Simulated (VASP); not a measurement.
Input of a VASP 6.6.1 run:

INCAR

```
SYSTEM = Al18H
ALGO     = Normal         ! electronic algorithm
EDIFF    = 1E-6           ! SCF threshold, eV
ENCUT    = 520            ! plane-wave cutoff, eV
GGA      = PS             ! functional
ISIF     = 2              ! what is computed and relaxed
ISMEAR   = -1             ! smearing method
LASPH    = .True.         ! aspherical terms in the spheres
LCHARG   = .False.        ! write CHGCAR
LREAL    = Auto         
LWAVE    = .False.        ! write WAVECAR
NBANDS   = 42             ! bands
NELM     = 100            ! most SCF steps
PREC     = Accurate       ! precision mode
SIGMA    = 0.1            ! smearing width, eV
```

File KPOINTS:

```
k-points
0
Gamma
  3 2 1
  0 0 0
```

POSCAR

```
Al18H
1.0
    5.7275650000      0.0000000000      0.0000000000
    4.2956740000      7.4403250000      0.0000000000
    0.0000000000      0.0000000000     17.6765370000
Al H
18 1
Direct
    0.1666665958      0.1111111410      0.0565722234
    0.6666666831      0.1111111410      0.0565722234
    0.1666667458      0.4444444295      0.0565722234
    0.6666666585      0.4444444295      0.0565722234
    0.1666666204      0.7777778524      0.0565722234
    0.6666667077      0.7777778524      0.0565722234
   -0.1610250793      0.2202182028      0.1877349053
    0.3342608298      0.2225148767      0.1879217066
   -0.1632642033      0.5551276322      0.1876366395
    0.3357625451      0.5547937758      0.1875815947
   -0.1683349974      0.8931822199      0.1876277576
    0.3379094040      0.8889282390      0.1874118782
    0.0057292414     -0.0054770457      0.3198031945
    0.4948840182      0.0001339995      0.3209328841
   -0.0031667754      0.3297161078      0.3198269548
    0.5116248157      0.3179460575      0.3189943256
   -0.0182318008      0.6725118862      0.3181210211
    0.5025268221      0.6654045354      0.3197238237
    0.3164861705      0.5444598186      0.3655001542
```

Potentials or basis: VASP PAW PBE potentials, release 64 (Al, H).

Command:

```sh
$ cat potpaw_PBE.64/Al/POTCAR potpaw_PBE.64/H/POTCAR > POTCAR
$ mpirun -np 1 vasp_std > vasp.out
```

(1) Predict the largest force.

(2) Estimate the band gap on the k mesh.

## Answers

(1) 0.119 eV/Å.

(2) zero (an odd number of electrons rules out a gap without spin polarisation).

Caveat: the k points lie up to 0.42 Å⁻¹ apart, too coarse for converged energies and pressures of a metal; there is no dipole correction, which matters where the two faces differ; the PAW data sets were made with another functional, which shifts forces and pressure a little.

Run time: the PBEsol single point behind this (19 atoms in its input) took 4.8 min on one MPI rank of Intel Xeon Platinum 8375C (Ice Lake). The host was shared with other jobs.
